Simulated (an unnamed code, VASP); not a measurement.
# Ga3As3CO in VASP and in the unnamed code

The input INCAR:

```
ALGO = Normal
DIPOL = 0.5 0.5 0.320
EDIFF = 1E-7
ENCUT = 520
GGA = PE
IDIPOL = 3
ISIF = 2
ISMEAR = 0
IVDW = 12
LASPH = T
LCHARG = F
LDIPOL = T
LREAL = F
LWAVE = F
NBANDS = 42
NELM = 60
PREC = Accurate
SIGMA = 0.05
```

Contents of KPOINTS:

```
k-points
0
Gamma
  7 5 1
```

The input POSCAR:

```
Ga3As3CO
1.0
    4.0137031111      0.0000000000      0.0000000000
    0.0000000000      5.6762333751      0.0000000000
    0.0000000000      0.0000000000     23.3352699083
Ga As O C
3 3 1 1
Direct
    0.5000000000      0.5000000000      0.1714143447
    0.0000000000      0.0653835255      0.2680035048
    0.5000000000      0.4894639609      0.3228546357
    0.0000000000      0.2500000000      0.1714143447
    0.5000000000      0.8102208698      0.2504948966
    0.0000000000      0.2887573198      0.3593388866
    0.3333333333      1.1220906532      0.4836142866
    0.3333333333      1.1220906532      0.5328959107
```

Input for the unnamed code:

```yaml
crystal:
  lattice:
    - [4.0137031111, 0.0, 0.0]
    - [0.0, 5.6762333751, 0.0]
    - [0.0, 0.0, 23.3352699083]
  atoms:
    - { symbol: Ga, position: [0.5, 0.5, 0.1714143447] }
    - { symbol: As, position: [0.0, 0.25, 0.1714143447] }
    - { symbol: Ga, position: [0.0, 0.0653835255, 0.2680035048] }
    - { symbol: As, position: [0.5, 0.8102208698, 0.2504948966] }
    - { symbol: Ga, position: [0.5, 0.4894639609, 0.3228546357] }
    - { symbol: As, position: [0.0, 0.2887573198, 0.3593388866] }
    - { symbol: O, position: [0.3333333333, 1.1220906532, 0.4836142866] }
    - { symbol: C, position: [0.3333333333, 1.1220906532, 0.5328959107] }
basis:
  ecutwfc: 420
kpoints:
  mp_grid: { grid: [7, 5, 1] }
hamiltonian:
  xc: pbe
  pseudopotentials: { kind: paw, paw: { folder: soft_1 } }
  dispersion: d3bj
scf:
  occupations: { method: gaussian, width: 0.05 }
output:
  forces: true
  eigenvalues: true
efield:
  axis: 3
  dipole_correction: true
  ramp_width: 0.04
```

Alike in both runs: task single point; functional PBE; dispersion D3(BJ); k mesh 7 × 5 × 1; occupations gaussian, width 0.05 eV; no spin polarisation.

|  | VASP | unnamed code |
| --- | --- | --- |
| version | VASP 6.6.1 | unnamed code |
| potentials or method | VASP PAW PBE potentials, release 64 (Ga_d, As, O, C) | scalar-relativistic, plane waves, PAW |
| plane-wave cutoff (eV) | 520 | 420 |
| valence electrons in the cell | 64 | 94 |

```tsv
	VASP	unnamed code	unnamed code less VASP
gap on the k mesh at the Fermi level (eV)	0.40	0.41	+0.008
least direct gap on the mesh (eV)	0.76	0.76	+0.003
rms of the force components (eV/Å)	0.382	0.550	+0.1678
```

VASP's potentials hold 64 valence electrons a cell and the unnamed code's 94, so a difference there can come from the potentials and not from the codes.

Noted on VASP's run: the standard files for N, O and F lose accuracy on very short bonds.

How long it took:

- unnamed code: 26 s of wall time on 2 threads of an Intel Xeon Platinum 8488C (Sapphire Rapids), started by `dft run input.yaml --threads 2 --pin off --max-ram 6144MiB --backend cpu --events-out ev --progress --plain --runs-dir out`.

Each run was timed once on a shared host, so it is rough. A run may also have computed things that aren't shown. The unnamed code was a development build.
